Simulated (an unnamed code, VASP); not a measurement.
## One calculation of Sn2Bi2O, two programs

```
Sn Bi O
1.0
     3.39641   -3.62160    0.00000
     3.39641    3.62160    0.00000
     0.00000    0.00000    5.82809
Sn Bi O
2 2 1
Direct
  0.72713 0.27287 0.50000
  0.27287 0.72713 0.50000
  0.50000 0.00000 0.00000
  0.00000 0.50000 0.00000
  0.00000 0.00000 0.50000
```

Alike in both runs: functional PBE; k mesh 6 × 6 × 6; occupations gaussian, width 0.1 eV; no spin polarisation.

The unnamed code relaxed the structure, and its values are those at the end. VASP's run is a single point on that final structure, the one shown.

|  | VASP | unnamed code |
| --- | --- | --- |
| version | VASP 6.6.1 | unnamed code |
| potentials or method | VASP PAW PBE potentials, release 64 (Sn_d, Bi_d, O) | scalar-relativistic, plane waves, PAW |
| plane-wave cutoff (eV) | 520 | 420 |
| valence electrons in the cell | 64 | 64 |

The unnamed code gave:

| Item | Value |
| --- | --- |
| gap on the k mesh at the Fermi level (eV) | none |
| pressure (GPa) | 0.0 |
| rms of the force components (eV/Å) | 0.001 |

**Question.** What did VASP give for the same quantities?

**Answer.** gap on the k mesh at the Fermi level (eV): none; pressure (GPa): 0.0; rms of the force components (eV/Å): 0.019.

A gap of «none» marks a metal or a gap that the smearing closes.

Spin-orbit coupling is off throughout.

How long it took:

|  | unnamed code | VASP |
| --- | --- | --- |
| wall time | 51 s | not given |
| run on | 1 thread | 1 core |
| processor | AMD EPYC 9R45 (Zen 5) | Intel Xeon Platinum 8488C (Sapphire Rapids) |
| launch command | `dft run input.yaml --threads 1 --pin off --max-ram 2560MiB --backend cpu --events-out ev --progress --plain --runs-dir out` | `mpirun -np 1 vasp_std > vasp.out` |

Each run was timed once on a host shared with other jobs, which can slow it. The unnamed code's time covers its whole relaxation, of 8 steps. The unnamed code was a development build.
